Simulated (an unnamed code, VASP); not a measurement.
# Two plane-wave programs on ZnS

File INCAR:

```
PREC = Accurate
ENCUT = 520
EDIFF = 1E-8
ISMEAR = -1
SIGMA = 0.02
LREAL = False
LASPH = True
NELM = 80
ALGO = Normal
ISIF = 2
LWAVE = False
LCHARG = False
GGA = PE
LEFG = True
NBANDS = 46
```

Contents of KPOINTS:

```
Automatic mesh
0
Gamma
  8 8 3
```

The input POSCAR:

```
ZnS
1.0
    3.8089500615      0.0000000000      0.0000000000
   -1.9044750307      3.2986475150      0.0000000000
    0.0000000000      0.0000000000     12.4525986900
Zn S
4 4
Direct
    0.6666666667      0.3333333333      0.7499255000
    0.3333333333      0.6666666667      0.2499255000
    0.0000000000      0.0000000000      0.5000013000
    0.0000000000      0.0000000000      0.0000013000
    0.6666666667      0.3333333333      0.9377315200
    0.3333333333      0.6666666667      0.4377315200
    0.0000000000      0.0000000000      0.6873406800
    0.0000000000      0.0000000000      0.1873406800
```

Input for the unnamed code:

```yaml
crystal:
  lattice:
    - [3.8089500615, 0.0, 0.0]
    - [-1.9044750307, 3.298647515, 0.0]
    - [0.0, 0.0, 12.45259869]
  atoms:
    - { symbol: Zn, position: [0.6666666667, 0.3333333333, 0.7499255] }
    - { symbol: Zn, position: [0.3333333333, 0.6666666667, 0.2499255] }
    - { symbol: Zn, position: [0.0, 0.0, 0.5000013] }
    - { symbol: Zn, position: [0.0, 0.0, 1.3e-06] }
    - { symbol: S, position: [0.6666666667, 0.3333333333, 0.93773152] }
    - { symbol: S, position: [0.3333333333, 0.6666666667, 0.43773152] }
    - { symbol: S, position: [0.0, 0.0, 0.68734068] }
    - { symbol: S, position: [0.0, 0.0, 0.18734068] }
kpoints:
  mp_grid: { grid: [8, 8, 3] }
scf:
  occupations: { method: fermi_dirac, width: 0.02 }
hamiltonian:
  xc: pbe
  pseudopotentials: { kind: paw, frozen_core: stored }
output:
  forces: true
  stress: true
  populations: true
  efg: { quadrupole_moments_barn: { Zn: 0.122, S: -0.0694 } }
```

Alike in both runs: task electric field gradients; functional PBE; k mesh 8 × 8 × 3; occupations fermi-dirac, width 0.02 eV; no spin polarisation.

```csv
,VASP,unnamed code
version,VASP 6.6.1,unnamed code
potentials or method,"VASP PAW PBE potentials, release 64 (Zn, S)","plane-wave PAW, scalar-relativistic"
plane-wave cutoff (eV),520,420
valence electrons in the cell,72,72
```

```tsv
	VASP	unnamed code	unnamed code less VASP
gap on the k mesh at the Fermi level (eV)	2.19	2.19	-0.005
pressure (GPa)	2.5	2.3	-0.16
traceless stress, the component that is largest in VASP (GPa)	0.05	0.05	-0.003
rms of the force components (eV/Å)	0.006	0.006	-0.0002
```

Atom by atom the forces differ by 0.000 eV/Å (rms over components).

Run times:

- unnamed code: 4.3 s of wall time on 1 thread of an AMD EPYC 9R45 (Zen 5), started by `dft run input.yaml --threads 1 --pin off --max-ram 3072MiB --backend cpu --events-out ev --progress --plain --runs-dir out`.

Each run was timed once on a host shared with other jobs, which can slow it. A time includes anything else that the run computed. The unnamed code was a development build. These times show the scale of the cost.
